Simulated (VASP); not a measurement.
Wanted: the native input for a VASP 6.6.1 run.

- Task: relaxation of cell and atoms
- Functional: PBE
- Potentials or basis: VASP PAW PBE potentials, release 64 (Sc_sv, Al)
- Cutoff: 600 eV
- k mesh: 12 × 12 × 4
- Occupations: gaussian, width 0.1 eV
- Spin: no spin polarisation
- Dipole correction: no
- Further INCAR settings: ALGO = Fast; EDIFF = 1e-07; IBRION = 2; EDIFFG = -0.01; NSW = 100; ISIF = 3

The structure of ScAl5 lies in POSCAR:

```
ScAl5
1.0
    2.9669440791      0.0000000000      0.0000000000
   -1.4834720396      2.5694489441      0.0000000000
    0.0000000000      0.0000000000     14.0915215609
Sc Al
1 5
Direct
    0.6666666667      0.3333333333      0.5000000000
    0.3333333333      0.6666666667      0.6729645468
    0.3333333333      0.6666666667      0.0000000000
    0.3333333333      0.6666666667      0.3270354532
    0.6666666667      0.3333333333      0.8332817075
    0.6666666667      0.3333333333      0.1667182925
```

One way to write it, as run:

INCAR

```
SYSTEM = ScAl5
PREC = Accurate ; ENCUT = 600
EDIFF = 1E-7 ; ISMEAR = 0
SIGMA = 0.1 ; LREAL = .FALSE.
LASPH = .TRUE. ; NELM = 80
ALGO = Fast ; ISIF = 3
LWAVE = .FALSE. ; LCHARG = .FALSE.
GGA = PE ; IBRION = 2
NSW = 100 ; EDIFFG = -0.01
```

KPOINTS

```
regular mesh
0
G
  12 12 4
  0 0 0
```

Potentials or basis: VASP PAW PBE potentials, release 64 (Sc_sv, Al).

Run with:

```bash
$ cat potpaw_PBE.64/Sc_sv/POTCAR potpaw_PBE.64/Al/POTCAR > POTCAR
$ mpirun -np 1 vasp_std > vasp.out
```

It gave:

| Item | Value |
| --- | --- |
| Relaxed volume | 18.04 Å³/atom |
| Relaxed cell | a = 3.027 Å, b = 3.027 Å, c = 13.644 Å, α = 90.00°, β = 90.00°, γ = 120.00° |
| Space group after relaxing (to 0.1 Å) | P-6m2 (No. 187) |
| Energy gained by relaxing | 4.3 meV/atom |
| Ionic steps | 11 |
| Pressure after relaxing | 0.0 GPa |

Caveat: the highest band is partly filled, so the run has too few bands.

It took 18 min on 1 thread of AMD EPYC 9R45 96-Core Processor (Zen 5), on a shared host, peak memory 0.32 GiB.
